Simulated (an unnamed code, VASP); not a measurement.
## Two plane-wave programs on Ir

```
Ir
1.0
     2.57911    0.00000    0.00000
     0.00000    2.57911    0.00000
     0.00000    0.00000    2.57911
Ir
1
Direct
  0.00000 0.00000 0.00000
```

Alike in both runs: task relaxation of cell and atoms; functional PBE; k mesh 22 × 22 × 22; no spin polarisation.

|  | VASP | unnamed code |
| --- | --- | --- |
| version | VASP 6.6.1 | unnamed code |
| potentials or method | VASP PAW PBE potentials, release 64 (Ir) | scalar-relativistic, plane waves, PAW |
| plane-wave cutoff (eV) | 500 | 420 |
| occupations | fermi-dirac, width 0.1 eV | fermi-dirac, width 0.005 eV |
| valence electrons in the cell | 9 | 17 |

VASP gave:

```
gap on the k mesh at the Fermi level, each at its own relaxed structure (eV)  : none
relaxed volume (Å³/atom)                                                      : 17.02
relaxed length of the cell vector where the two differ most in proportion (Å) : 2.572
```

Question: Estimate the unnamed code's values.

Answer: gap on the k mesh at the Fermi level, each at its own relaxed structure (eV): none; relaxed volume (Å³/atom): 16.98; relaxed length of the cell vector where the two differ most in proportion (Å): 2.570.

A gap of «none» marks a metal or a gap that the smearing closes. VASP's potentials hold 9 valence electrons a cell and the unnamed code's 17, so a difference there can come from the potentials and not from the codes.

Spin-orbit coupling is off throughout.

Cost of the runs:

- unnamed code: 20 s of wall time on 1 thread of an Intel Xeon at 2.7 GHz, started by `dft run input.yaml --threads 1 --pin off --max-ram 2560MiB --backend cpu --events-out ev --progress --plain --runs-dir out`.

Each time is that of a single run on a shared host, so it is rough. The unnamed code's time covers its whole relaxation, of 5 steps. The unnamed code was a development build.
